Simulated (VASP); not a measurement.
# S (Pm-3m) in VASP: further runs

Runs on S. Level: PBE. Tasks: single point.

Everything below comes from runs of VASP 6.6.1. Logs are shortened: lines on timing, memory, paths and dates and some standing lists are left out, and cuts for length are marked.

## Step 1: The cell of the first run

Symmetry: Pm-3m, No. 221, cubic system. The conventional cell has a = 2.546 Å, b = 2.546 Å, c = 2.546 Å, α = 90.00°, β = 90.00°, γ = 90.00°. Within 3.4 Å of S (site symmetry m-3m) lie 6 S at 2.55 Å.

This isn't the form of S at room conditions, which is orthorhombic, of S8 rings.

## Step 2: Single point, PBE (16.50 Å³/atom)

INCAR

```
ALGO = Normal
EDIFF = 1E-6
ENCUT = 520
GGA = PE
ISIF = 2
ISMEAR = -1
LASPH = T
LCHARG = F
LREAL = F
LWAVE = F
NBANDS = 9
NELM = 60
PREC = Accurate
SIGMA = 0.08
```

KPOINTS

```
k-points
0
Gamma
  16 16 16
```

POSCAR

```
S
1.0
    2.5458921661      0.0000000000      0.0000000000
    0.0000000000      2.5458921661      0.0000000000
    0.0000000000      0.0000000000      2.5458921661
S
1
Direct
    0.0000000000      0.0000000000      0.0000000000
```

Potentials or basis: VASP PAW PBE potentials, release 64 (S).

Started as:

```bash
$ cat potpaw_PBE.64/S/POTCAR > POTCAR
$ mpirun -np 1 vasp_std > vasp.out
```

OUTCAR:

```text
EDIFF = 1E-6
   ENCUT = 520
   GGA = PE
   ISIF = 2
   ISMEAR = -1
   LASPH = T
   LREAL = F
   NELM = 60
   PREC = Accurate

 ion  position               nearest neighbor table
   1  0.000  0.000  0.000-

  LATTYP: Found a simple cubic cell.
 ALAT       =     2.5458921661

  Lattice vectors:

 A1 = (   2.5458921661,   0.0000000000,   0.0000000000)
 A2 = (   0.0000000000,   2.5458921661,   0.0000000000)
 A3 = (   0.0000000000,   0.0000000000,   2.5458921661)

Analysis of symmetry for initial positions (statically):
=====================================================================
 Subroutine PRICEL returns:
 Original cell was already a primitive cell.

 Routine SETGRP: Setting up the symmetry group for a
 simple cubic supercell.

 Subroutine GETGRP returns: Found 48 space group operations
 (whereof 48 operations were pure point group operations)
 out of a pool of 48 trial point group operations.

The static configuration has the point symmetry O_h .

Analysis of symmetry for dynamics (positions and initial velocities):
=====================================================================
 Subroutine PRICEL returns:
 Original cell was already a primitive cell.

 Routine SETGRP: Setting up the symmetry group for a
 simple cubic supercell.

 Subroutine GETGRP returns: Found 48 space group operations
 (whereof 48 operations were pure point group operations)
 out of a pool of 48 trial point group operations.

The dynamic configuration has the point symmetry O_h .

 Subroutine INISYM returns: Found 48 space group operations
 (whereof 48 operations are pure point group operations),
 and found     1 'primitive' translations

----------------------------------------------------------------------------------------

                                     Primitive cell

  volume of cell :      16.5014

  direct lattice vectors                    reciprocal lattice vectors
     2.545892166  0.000000000  0.000000000     0.392789614  0.000000000  0.000000000
     0.000000000  2.545892166  0.000000000     0.000000000  0.392789614  0.000000000
     0.000000000  0.000000000  2.545892166     0.000000000  0.000000000  0.392789614

  length of vectors
     2.545892166  2.545892166  2.545892166     0.392789614  0.392789614  0.392789614

  position of ions in fractional coordinates (direct lattice)
     0.000000000  0.000000000  0.000000000

  ion indices of the primitive-cell ions
   primitive index   ion index
                 1           1

----------------------------------------------------------------------------------------

 KPOINTS: k-points

Automatic generation of k-mesh.
 Grid dimensions read from file:
 generate k-points for:   16   16   16

 Generating k-lattice:

  Cartesian coordinates                     Fractional coordinates (reciprocal lattice)
     0.024549351  0.000000000  0.000000000     0.062500000  0.000000000  0.000000000
     0.000000000  0.024549351  0.000000000     0.000000000  0.062500000  0.000000000
     0.000000000  0.000000000  0.024549351     0.000000000  0.000000000  0.062500000

  Length of vectors
     0.024549351  0.024549351  0.024549351

  Shift w.r.t. Gamma in fractional coordinates (k-lattice)
     0.000000000  0.000000000  0.000000000

 Subroutine IBZKPT returns following result:
 ===========================================

 Found    165 irreducible k-points:

 Following reciprocal coordinates:
            Coordinates               Weight
  0.000000  0.000000  0.000000      1.000000
  0.062500  0.000000  0.000000      6.000000
  0.125000  0.000000  0.000000      6.000000
  0.187500  0.000000  0.000000      6.000000
  0.250000  0.000000  0.000000      6.000000
  0.312500  0.000000  0.000000      6.000000
[... 16 lines left out ...]
  0.437500  0.125000  0.000000     24.000000
  0.500000  0.125000  0.000000     12.000000
 [... further k-points ...]
   k-points           NKPTS =    165   k-points in BZ     NKDIM =    165   number of bands    NBANDS=      9
   number of dos      NEDOS =    301   number of ions     NIONS =      1
   total plane-waves  NPLWV =   8000
   dimension x,y,z NGX =    20 NGY =   20 NGZ =   20
   dimension x,y,z NGXF=    40 NGYF=   40 NGZF=   40
   ions per type =               1
   NGX,Y,Z   is equivalent  to a cutoff of  13.06, 13.06, 13.06 a.u.
   NGXF,Y,Z  is equivalent  to a cutoff of  26.12, 26.12, 26.12 a.u.
 SYSTEM =  unknown system
   PREC   = accura    normal or accurate (medium, high low for compatibility)
   ISTART =      0    job   : 0-new  1-cont  2-samecut
   ICHARG =      2    charge: 1-file 2-atom 10-const
   ISPIN  =      1    spin polarized calculation?
   LNONCOLLINEAR =      F non collinear calculations
   LSORBIT =      F    spin-orbit coupling
   LASPH  =      T    aspherical Exc in radial PAW
   ENCUT  =  520.0 eV  38.22 Ry    6.18 a.u.   4.73  4.73  4.73*2*pi/ulx,y,z
   NELM   =     60;   NELMIN=  2; NELMDL= -5     # of ELM steps
   EDIFF  = 0.1E-05   stopping-criterion for ELM
   LREAL  =      F    real-space projection
   EDIFFG = 0.1E-04   stopping-criterion for IOM
   NSW    =      0    number of steps for IOM
   IBRION =     -1    ionic relax: 0-MD 1-quasi-New 2-CG
   NFREE  =      0    steps in history (QN), initial steepest desc. (CG)
   ISIF   =      2    stress and relaxation
   ISYM   =      2    0-nonsym 1-usesym 2-fastsym
   POTIM  = 0.5000    time-step for ionic-motion
   TEBEG  =    0.0;   TEEND  =   0.0 temperature during run
   PSTRESS=    0.0 pullay stress
   NELECT =       6.0000    total number of electrons
   NUPDOWN=      -1.0000    fix difference up-down
   EMIN   =  10.00;   EMAX   =-10.00  energy-range for DOS
   EFERMI =   0.00;   METHOD = LEGACY
   ISMEAR =    -1;   SIGMA  =   0.08  broadening in eV -4-tet -1-fermi 0-gaus
   EFERMI_NEDOS =   21; number of points for ismear=-14 and -15
   IALGO  =     38    algorithm
   IMIX   =      4    mixing-type and parameters
     AMIX     =   0.40;   BMIX     =  1.00
     AMIX_MAG =   1.60;   BMIX_MAG =  1.00
  volume/ion in A,a.u.               =      16.50       111.36
  Fermi-wavevector in a.u.,A,eV,Ry     =   1.168473  2.208093 18.576422  1.365328
  Thomas-Fermi vector in A             =   2.304959
   LORBIT       =      0    0 simple, 1 ext, 2 COOP (PROOUT), +10 PAW based schemes
   GGA     = PE    functional components
   LHFCALC =     F    Hartree Fock is set to
   AEXX    =    0.0000 exact exchange contribution
   IVDW    =     0    specifies the selected vdW correction
   LEPSILON=     F    determine dielectric tensor
   LRPA    =     F    only Hartree local field effects (RPA)
 non-spin polarized calculation
  energy-cutoff  :      520.00
  volume of cell :       16.50
 maximum number of plane-waves:       466
 NGX is ok and might be reduce to    20
   NGX =  9   NGY =  9   NGZ =  9

 number of electron       5.9999997 magnetization

 Free energy of the ion-electron system (eV)
  ---------------------------------------------------
  ext. energy  EPLUGINS =         0.00000000
  ---------------------------------------------------
  free energy    TOTEN  =        -3.50915755 eV

  energy without entropy =       -3.50153359  energy(sigma->0) =       -3.50534557

 E-fermi :   7.5149     XC(G=0): -10.7508

 val. band max:        7.4286908886   @ k =   0.4375   0.4375   0.2500
 cond. band min:       7.5336440656   @ k =   0.5000   0.4375   0.2500
 fundamental gap:      0.1049531769
 Fermi energy:         7.5149437518

 k-point     1 :       0.0000    0.0000    0.0000
  band No.  band energies     occupation
      1      -9.8140      2.00000
      2       9.1306      0.00000
      3       9.1306      0.00000
      4       9.1306      0.00000
      5      14.8113      0.00000
      6      14.8113      0.00000
      7      18.2146      0.00000
      8      29.5726      0.00000
      9      29.5726      0.00000

 k-point     2 :       0.0625    0.0000    0.0000
  band No.  band energies     occupation
      1      -9.7420      2.00000
      2       8.3793      0.00004
      3       9.1795      0.00000
      4       9.1795      0.00000
      5      14.8721      0.00000
      6      15.4722      0.00000
      7      18.4879      0.00000
      8      28.9788      0.00000
      9      28.9795      0.00000

 k-point     3 :       0.1250    0.0000    0.0000
  band No.  band energies     occupation
      1      -9.5284      2.00000
      2       6.7932      1.99976
      3       9.3230      0.00000
      4       9.3230      0.00000
      5      15.0511      0.00000
      6      16.6094      0.00000
      7      19.4641      0.00000
      8      27.6439      0.00000
      9      27.6439      0.00000

 k-point     4 :       0.1875    0.0000    0.0000
  band No.  band energies     occupation
      1      -9.1804      2.00000
      2       5.0243      2.00000
      3       9.5499      0.00000
      4       9.5499      0.00000
      5      15.3363      0.00000
      6      17.4852      0.00000
      7      21.1424      0.00000
      8      26.1132      0.00000
      9      26.1132      0.00000

 k-point     5 :       0.2500    0.0000    0.0000
  band No.  band energies     occupation
      1      -8.7138      2.00000
      2       3.3046      2.00000
      3       9.8395      0.00000
      4       9.8395      0.00000
      5      15.7048      0.00000
      6      18.2321      0.00000
      7      22.9130      0.00000
      8      24.6416      0.00000
      9      24.6416      0.00000

 k-point     6 :       0.3125    0.0000    0.0000
  band No.  band energies     occupation
      1      -8.1593      2.00000
      2       1.7400      2.00000
      3      10.1586      0.00000
      4      10.1586      0.00000
      5      16.1178      0.00000
      6      19.0184      0.00000
      7      23.3561      0.00000
      8      23.3561      0.00000
      9      23.9658      0.00000
[... 169 lines left out ...]
 k-point    21 :       0.3125    0.1250    0.0000
  band No.  band energies     occupation
      1      -7.8751      2.00000
      2       1.9876      2.00000
      3       8.0316      0.00313
      4      10.3409      0.00000
      5      17.3420      0.00000
      6      19.2654      0.00000
      7      21.6079      0.00000
      8      23.5691      0.00000
      9      25.4489      0.00000

 k-point    22 :       0.3750    0.1250    0.0000
  band No.  band energies     occupation
      1      -7.2950      2.00000
      2       0.6769      2.00000
      3       8.4008      0.00003
      4      10.6368      0.00000
      5      17.7836      0.00000
      6      18.6099      0.00000
      7      21.9927      0.00000
      8      22.5706      0.00000
      9      25.4667      0.00000

 k-point    23 :       0.4375    0.1250    0.0000
  band No.  band energies     occupation
      1      -6.8109      2.00000
      2      -0.2505      2.00000
      3       8.6784      0.00000
      4      10.8529      0.00000
      5      17.9637      0.00000
      6      18.2041      0.00000
      7      21.9261      0.00000
      8      22.5486      0.00000
      9      24.8777      0.00000

 k-point    24 :       0.5000    0.1250    0.0000
  band No.  band energies     occupation
      1      -6.6115      2.00000
      2      -0.5983      2.00000
      3       8.7831      0.00000
      4      10.9329      0.00000
      5      17.7925      0.00000
      6      18.2912      0.00000
      7      21.7022      0.00000
      8      22.8856      0.00000
      9      24.4881      0.00000

 [... further k-points ...]
[... 5 lines left out ...]
  --------------------------------------------------------------------------------------
  -------------------------------------------------------------------------------------
  Total        0.3642857      0.3642857      0.3642857      0.0000000      0.0000000      0.0000000
  in kB       35.3698094     35.3698094     35.3698094      0.0000000      0.0000000      0.0000000
  external PRESSURE =      35.3698094 kB  Pullay stress =       0.0000000 kB

 VOLUME and BASIS-vectors are now :
 -----------------------------------------------------------------------------
  energy-cutoff  :      520.00
  volume of cell :       16.50
      direct lattice vectors                 reciprocal lattice vectors
     2.545892166  0.000000000  0.000000000     0.392789614  0.000000000  0.000000000
     0.000000000  2.545892166  0.000000000     0.000000000  0.392789614  0.000000000
     0.000000000  0.000000000  2.545892166     0.000000000  0.000000000  0.392789614

 POSITION                                       TOTAL-FORCE (eV/Angst)
 -----------------------------------------------------------------------------------
      0.00000      0.00000      0.00000         0.000000      0.000000      0.000000
 -----------------------------------------------------------------------------------
    total drift:                               -0.000000     -0.000000      0.000000

  FREE ENERGIE OF THE ION-ELECTRON SYSTEM (eV)
  ---------------------------------------------------
  free  energy   TOTEN  =        -3.5091575544 eV

  energy  without entropy=       -3.5015335879  energy(sigma->0) =       -3.50534557
```

It took 22 s on 1 thread of Intel Xeon 8259CL, shared host; peak memory 0.13 GiB.

Results:

* Free energy: -3.5092 eV
* Pressure: 3.5 GPa
* Band gap on the k mesh: zero (bands 3 and 4 overlap by 7.14 eV)

Levels at points of the mesh, in eV from the Fermi level:
```csv
k point,band 1,band 2,band 3,band 4,band 5,band 6,band 7
"(0.00, 0.00, 0.00)",-17.33,1.62,1.62,1.62,7.30,7.30,10.70
"(0.50, 0.00, 0.00)",-14.41,-8.37,3.24,3.24,9.41,13.96,13.96
"(0.50, 0.50, 0.00)",-11.46,-5.97,-5.97,2.44,4.69,14.21,15.97
"(0.50, 0.50, 0.50)",-8.32,-3.89,-3.89,-3.89,5.63,5.63,5.63
```

Caveat: the cell stands under pressure.

## Step 3: Single point, PBE (16.85 Å³/atom)

This run uses another cell than the first one, of 16.85 Å³/atom.

INCAR

```
SYSTEM = S
ALGO = Normal
EDIFF = 1E-7
ENCUT = 520
GGA = PE
ISIF = 2
ISMEAR = -1
LASPH = .TRUE.
LCHARG = .TRUE.
LELF = .TRUE.
LREAL = .FALSE.
LVHAR = .TRUE.
LWAVE = .FALSE.
NBANDS = 9
NELM = 60
PREC = Accurate
SIGMA = 0.08
```

KPOINTS

```
k-points
0
G
  16 16 16
  0 0 0
```

POSCAR

```
S
1.0
    2.5634505980      0.0000000000      0.0000000000
    0.0000000000      2.5634505980      0.0000000000
    0.0000000000      0.0000000000      2.5634505980
S
1
Direct
    0.0000000000      0.0000000000      0.0000000000
```

Potentials or basis: VASP PAW PBE potentials, release 64 (S).

Started as:

```bash
$ cat potpaw_PBE.64/S/POTCAR > POTCAR
$ mpirun -np 1 vasp_std > vasp.out
```

OUTCAR:

```text
SYSTEM = S
   EDIFF = 1E-7
   ENCUT = 520
   GGA = PE
   ISIF = 2
   ISMEAR = -1
   LASPH = .TRUE.
   LREAL = .FALSE.
   NELM = 60
   PREC = Accurate

 ion  position               nearest neighbor table
   1  0.000  0.000  0.000-

  LATTYP: Found a simple cubic cell.
 ALAT       =     2.5634505980

  Lattice vectors:

 A1 = (   2.5634505980,   0.0000000000,   0.0000000000)
 A2 = (   0.0000000000,   2.5634505980,   0.0000000000)
 A3 = (   0.0000000000,   0.0000000000,   2.5634505980)
[... 457 lines left out ...]
  band No.  band energies     occupation
      1      -6.7982      2.00000
      2      -0.7038      2.00000
      3       8.4397      0.00000
      4      10.5224      0.00000
      5      17.4948      0.00000
      6      17.9718      0.00000
      7      21.3639      0.00000
      8      22.3788      0.00000
      9      24.0662      0.00000

 [... further k-points ...]
[... 5 lines left out ...]
  --------------------------------------------------------------------------------------
  -------------------------------------------------------------------------------------
  Total        0.1678771      0.1678771      0.1678771      0.0000000      0.0000000     -0.0000000
  in kB       15.9671389     15.9671389     15.9671389      0.0000000      0.0000000     -0.0000000
  external PRESSURE =      15.9671389 kB  Pullay stress =       0.0000000 kB

 VOLUME and BASIS-vectors are now :
 -----------------------------------------------------------------------------
  energy-cutoff  :      520.00
  volume of cell :       16.85
      direct lattice vectors                 reciprocal lattice vectors
     2.563450598  0.000000000  0.000000000     0.390099189  0.000000000  0.000000000
     0.000000000  2.563450598  0.000000000     0.000000000  0.390099189  0.000000000
     0.000000000  0.000000000  2.563450598     0.000000000  0.000000000  0.390099189

 POSITION                                       TOTAL-FORCE (eV/Angst)
 -----------------------------------------------------------------------------------
      0.00000      0.00000      0.00000         0.000000      0.000000      0.000000
 -----------------------------------------------------------------------------------
    total drift:                               -0.000000     -0.000000      0.000000

  FREE ENERGIE OF THE ION-ELECTRON SYSTEM (eV)
  ---------------------------------------------------
  free  energy   TOTEN  =        -3.5147530850 eV

  energy  without entropy=       -3.5067827974  energy(sigma->0) =       -3.51076794
```

stdout:

```text
POSCAR found type information on POSCAR S
 POSCAR found :  1 types and       1 ions
 scaLAPACK will be used
 LDA part: xc-table for (Slater+PW92), standard interpolation
 POSCAR, INCAR and KPOINTS ok, starting setup
 FFT: planning ... GRIDC
 FFT: planning ... GRID_SOFT
 FFT: planning ... GRID
 WAVECAR not read
 entering main loop
```

Wall time 25 s (1 thread of Intel Xeon 8259CL, shared host); peak memory 0.13 GiB.

What came out:

```
Free energy            : -3.5148 eV
Pressure               : 1.6 GPa
Band gap on the k mesh : zero (bands 3 and 4 overlap by 6.95 eV)
```

## Step 4: Single point, PBE

This run uses another cell than the first one, of 17.19 Å³/atom.

INCAR

```
ALGO = Normal
EDIFF = 1E-6
ENCUT = 520
GGA = PE
ISIF = 2
ISMEAR = -1
LASPH = T
LCHARG = F
LREAL = F
LWAVE = F
NBANDS = 9
NELM = 100
PREC = Accurate
SIGMA = 0.08
```

KPOINTS

```
k-points
0
Gamma
  16 16 16
```

POSCAR

```
S
1.0
    2.5807717355      0.0000000000      0.0000000000
    0.0000000000      2.5807717355      0.0000000000
    0.0000000000      0.0000000000      2.5807717355
S
1
Direct
    0.0000000000      0.0000000000      0.0000000000
```

Started as:

```bash
$ cat potpaw_PBE.64/S/POTCAR > POTCAR
$ mpirun -np 1 vasp_std > vasp.out
```

It took 23 s on 1 thread of Intel Xeon 8259CL, shared host; peak memory 0.13 GiB.

Results (log left out):

| Quantity | Value |
| --- | --- |
| Free energy | -3.5164 eV |
| Pressure | -0.1 GPa |
| Band gap on the k mesh | zero (bands 3 and 4 overlap by 6.77 eV) |

Levels at points of the mesh, in eV from the Fermi level:
| k point | band 1 | band 2 | band 3 | band 4 | band 5 | band 6 | band 7 | band 8 |
| --- | --- | --- | --- | --- | --- | --- | --- | --- |
| (0.00, 0.00, 0.00) | -16.89 | 1.55 | 1.55 | 1.55 | 7.46 | 7.46 | 10.40 | 21.72 |
| (0.50, 0.00, 0.00) | -14.14 | -7.95 | 3.07 | 3.07 | 9.51 | 13.70 | 13.92 | 13.92 |
| (0.50, 0.50, 0.00) | -11.39 | -5.67 | -5.67 | 2.76 | 4.41 | 13.99 | 15.86 | 15.86 |
| (0.50, 0.50, 0.50) | -8.50 | -3.71 | -3.71 | -3.71 | 5.86 | 5.86 | 5.86 | 12.07 |

[end of part 1 of 2]
